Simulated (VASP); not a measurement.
# MgO (Fm-3m) in VASP: single point with PBE

Aim: the single point of MgO with PBE.

Everything below comes from runs of VASP 6.6.1. Logs are shortened: lines on timing, memory, paths and dates and some standing lists are left out, and cuts for length are marked.

**The experiment to reproduce.**

“Electronic structure of alkaline earth and post-transition metal oxides”, 2009, arxiv:0908.1581 quotes, for a bulk crystal of MgO: band gap 7.83 eV.

The results are compared with them further down.

**1. The cell of the first run**

The structure is cubic, space group Fm-3m (No. 225). Conventional cell: a = 4.254 Å, b = 4.254 Å, c = 4.254 Å, α = 90.00°, β = 90.00°, γ = 90.00°. Mg (site symmetry m-3m) has 6 O at 2.13 Å within 2.8 Å. Within 2.8 Å of O (site symmetry m-3m) lie 6 Mg at 2.13 Å.

**2. Single point, PBE**

File INCAR:

```
SYSTEM = MgO
PREC     = Accurate       ! precision mode
ENCUT    = 840            ! plane-wave cutoff, eV
EDIFF    = 1E-6           ! SCF threshold, eV
ISMEAR   = 0              ! smearing method
SIGMA    = 0.02           ! smearing width, eV
LREAL    = .False.        ! projectors in reciprocal space
LASPH    = .True.         ! aspherical terms in the spheres
NELM     = 120            ! most SCF steps
ALGO     = Normal         ! electronic algorithm
ISIF     = 2              ! what is computed and relaxed
LWAVE    = .False.        ! write WAVECAR
LCHARG   = .False.        ! write CHGCAR
GGA      = PE             ! functional
NBANDS   = 15             ! bands
GGA_COMPAT= .False.
```

File KPOINTS:

```
regular mesh
0
Gamma
  10 10 10
  0 0 0
```

File POSCAR:

```
MgO
1.0
    0.0000000000      2.1270056501      2.1270056501
    2.1270056501      0.0000000000      2.1270056501
    2.1270056501      2.1270056501      0.0000000000
Mg O
1 1
Direct
    0.0000000000      0.0000000000      0.0000000000
    0.5000000000      0.5000000000      0.5000000000
```

Potentials or basis: VASP PAW PBE potentials, release 64 (Mg_sv, O).

The run is started by

```sh
$ cat potpaw_PBE.64/Mg_sv/POTCAR potpaw_PBE.64/O/POTCAR > POTCAR
$ mpirun -np 1 vasp_std > vasp.out
```

OUTCAR:

```text
SYSTEM = MgO
   PREC = Accurate
   ENCUT = 840
   EDIFF = 1E-6
   ISMEAR = 0
   LREAL = .False.
   LASPH = .True.
   NELM = 120
   ISIF = 2
   GGA = PE

 ion  position               nearest neighbor table
   1  0.000  0.000  0.000-   2 2.13   2 2.13   2 2.13   2 2.13   2 2.13   2 2.13
   2  0.500  0.500  0.500-   1 2.13   1 2.13   1 2.13   1 2.13   1 2.13   1 2.13

  LATTYP: Found a face centered cubic cell.
 ALAT       =     4.2540113002

  Lattice vectors:

 A1 = (   0.0000000000,   2.1270056501,   2.1270056501)
 A2 = (   2.1270056501,   0.0000000000,   2.1270056501)
 A3 = (   2.1270056501,   2.1270056501,   0.0000000000)

Analysis of symmetry for initial positions (statically):
=====================================================================
 Subroutine PRICEL returns:
 Original cell was already a primitive cell.

 Routine SETGRP: Setting up the symmetry group for a
 face centered cubic supercell.

 Subroutine GETGRP returns: Found 48 space group operations
 (whereof 48 operations were pure point group operations)
 out of a pool of 48 trial point group operations.

The static configuration has the point symmetry O_h .

Analysis of symmetry for dynamics (positions and initial velocities):
=====================================================================
 Subroutine PRICEL returns:
 Original cell was already a primitive cell.

 Routine SETGRP: Setting up the symmetry group for a
 face centered cubic supercell.

 Subroutine GETGRP returns: Found 48 space group operations
 (whereof 48 operations were pure point group operations)
 out of a pool of 48 trial point group operations.

The dynamic configuration has the point symmetry O_h .

 Subroutine INISYM returns: Found 48 space group operations
 (whereof 48 operations are pure point group operations),
 and found     1 'primitive' translations

----------------------------------------------------------------------------------------

                                     Primitive cell

  volume of cell :      19.2458

  direct lattice vectors                    reciprocal lattice vectors
     0.000000000  2.127005650  2.127005650    -0.235072248  0.235072248  0.235072248
     2.127005650  0.000000000  2.127005650     0.235072248 -0.235072248  0.235072248
     2.127005650  2.127005650  0.000000000     0.235072248  0.235072248 -0.235072248

  length of vectors
     3.008040238  3.008040238  3.008040238     0.407157077  0.407157077  0.407157077

  position of ions in fractional coordinates (direct lattice)
     0.000000000  0.000000000  0.000000000
     0.500000000  0.500000000  0.500000000

  ion indices of the primitive-cell ions
   primitive index   ion index
                 1           1
                 2           2

----------------------------------------------------------------------------------------
[... 87 lines left out ...]
   IALGO  =     38    algorithm
   IMIX   =      4    mixing-type and parameters
     AMIX     =   0.40;   BMIX     =  1.00
     AMIX_MAG =   1.60;   BMIX_MAG =  1.00
  volume/ion in A,a.u.               =       9.62        64.94
  Fermi-wavevector in a.u.,A,eV,Ry     =   1.539346  2.908942 32.240167  2.369585
  Thomas-Fermi vector in A             =   2.645587
   LORBIT       =      0    0 simple, 1 ext, 2 COOP (PROOUT), +10 PAW based schemes
   GGA     = PE    functional components
   LHFCALC =     F    Hartree Fock is set to
   AEXX    =    0.0000 exact exchange contribution
   IVDW    =     0    specifies the selected vdW correction
   LEPSILON=     F    determine dielectric tensor
   LRPA    =     F    only Hartree local field effects (RPA)
 non-spin polarized calculation
 Gauss-broadening in eV      SIGMA  =   0.02
  energy-cutoff  :      840.00
  volume of cell :       19.25
 maximum number of plane-waves:      1090
   NGX = 15   NGY = 15   NGZ = 15

 number of electron      15.9999997 magnetization

 Free energy of the ion-electron system (eV)
  ---------------------------------------------------
  ext. energy  EPLUGINS =         0.00000000
  ---------------------------------------------------
  free energy    TOTEN  =       -11.88480168 eV

  energy without entropy =      -11.88480168  energy(sigma->0) =      -11.88480168

 E-fermi :   2.8788     XC(G=0): -11.2424

 val. band max:        2.7052057622   @ k =   0.0000   0.0000   0.0000
 cond. band min:       7.1618058284   @ k =   0.0000   0.0000   0.0000
 fundamental gap:      4.4566000662
 Fermi energy:         2.8787909763

 k-point     1 :       0.0000    0.0000    0.0000
  band No.  band energies     occupation
      1     -69.6672      2.00000
      2     -36.3954      2.00000
      3     -36.3954      2.00000
      4     -36.3954      2.00000
      5     -14.3948      2.00000
      6       2.7052      2.00000
      7       2.7052      2.00000
      8       2.7052      2.00000
      9       7.1618      0.00000
     10      18.3418      0.00000
     11      18.3418      0.00000
     12      18.3418      0.00000
     13      22.1768      0.00000
     14      23.9244      0.00000
[... 401 lines left out ...]
      2     -36.4494      2.00000
      3     -36.4171      2.00000
      4     -36.4149      2.00000
      5     -13.2212      2.00000
      6      -0.7589      2.00000
      7       1.4513      2.00000
      8       1.6616      2.00000
      9      12.0042      0.00000
     10      12.7940      0.00000
     11      16.0158      0.00000
     12      20.5142      0.00000
     13      20.7143      0.00000
     14      27.2342      0.00000
     15      29.1112      0.00000

 [... further k-points ...]

------------------------ aborting loop because EDIFF is reached ----------------------------------------

  FORCE on cell =-STRESS in cart. coord.  units (eV):
  Direction    XX          YY          ZZ          XY          YZ          ZX
  --------------------------------------------------------------------------------------
  -------------------------------------------------------------------------------------
  Total        0.0020899      0.0020899      0.0020899     -0.0000000      0.0000000      0.0000000
  in kB        0.1739788      0.1739788      0.1739788     -0.0000000      0.0000000      0.0000000
  external PRESSURE =       0.1739788 kB  Pullay stress =       0.0000000 kB

 VOLUME and BASIS-vectors are now :
 -----------------------------------------------------------------------------
  energy-cutoff  :      840.00
  volume of cell :       19.25
      direct lattice vectors                 reciprocal lattice vectors
     0.000000000  2.127005650  2.127005650    -0.235072248  0.235072248  0.235072248
     2.127005650  0.000000000  2.127005650     0.235072248 -0.235072248  0.235072248
     2.127005650  2.127005650  0.000000000     0.235072248  0.235072248 -0.235072248

 POSITION                                       TOTAL-FORCE (eV/Angst)
 -----------------------------------------------------------------------------------
      0.00000      0.00000      0.00000        -0.000000     -0.000000     -0.000000
      2.12701      2.12701      2.12701         0.000000      0.000000      0.000000
 -----------------------------------------------------------------------------------
    total drift:                                0.000000      0.000000      0.000000

  FREE ENERGIE OF THE ION-ELECTRON SYSTEM (eV)
  ---------------------------------------------------
  free  energy   TOTEN  =       -11.8848016764 eV

  energy  without entropy=      -11.8848016764  energy(sigma->0) =      -11.88480168
```

OSZICAR:

```text
N       E                     dE             d eps       ncg     rms          rms(c)
DAV:   1     0.159854591772E+03    0.15985E+03   -0.13520E+04  1410   0.177E+03
DAV:   2    -0.755313328336E+01   -0.16741E+03   -0.15848E+03  1613   0.435E+02
DAV:   3    -0.133803488445E+02   -0.58272E+01   -0.57915E+01  1931   0.782E+01
DAV:   4    -0.134806669339E+02   -0.10032E+00   -0.10031E+00  1543   0.991E+00
DAV:   5    -0.134826834187E+02   -0.20165E-02   -0.20165E-02  1901   0.117E+00    0.861E+00
DAV:   6    -0.119090417790E+02    0.15736E+01   -0.26159E+00  1522   0.148E+01    0.287E+00
DAV:   7    -0.118960930064E+02    0.12949E-01   -0.14039E-01  1641   0.342E+00    0.174E+00
DAV:   8    -0.118858594949E+02    0.10234E-01   -0.40094E-02  1732   0.227E+00    0.348E-01
DAV:   9    -0.118846044901E+02    0.12550E-02   -0.38828E-03  1592   0.569E-01    0.101E-01
DAV:  10    -0.118848119697E+02   -0.20748E-03   -0.29476E-04  1732   0.189E-01    0.499E-02
DAV:  11    -0.118848015297E+02    0.10440E-04   -0.27389E-05  1746   0.534E-02    0.594E-03
DAV:  12    -0.118848016764E+02   -0.14675E-06   -0.60951E-07  1349   0.114E-02
   1 F= -.11884802E+02 E0= -.11884802E+02  d E =-.652127E-37
```

stdout:

```text
POSCAR found type information on POSCAR MgO
 POSCAR found :  2 types and       2 ions
 scaLAPACK will be used
 LDA part: xc-table for (Slater+PW92), standard interpolation
 POSCAR, INCAR and KPOINTS ok, starting setup
 FFT: planning ... GRIDC
 FFT: planning ... GRID_SOFT
 FFT: planning ... GRID
 WAVECAR not read
 entering main loop
```

Wall time 17 s (1 thread of AMD EPYC 7R13 (Zen 3), shared host); peak memory 0.14 GiB.

Results:

```yaml
Free_energy: -11.8848 eV
Pressure: 0.0 GPa
Band_gap_on_the_k_mesh: 4.46 eV
```

**3. How close it comes**

Step 2. Against the measured gap of MgO, 7.83 eV (quoted in “Electronic structure of alkaline earth and post-transition metal oxides”, 2009, arxiv:0908.1581), the calculated 4.46 eV is off by -3.37 eV. The value is that of PBE, without temperature or zero-point motion. Semilocal functionals fall short of measured gaps as a rule.
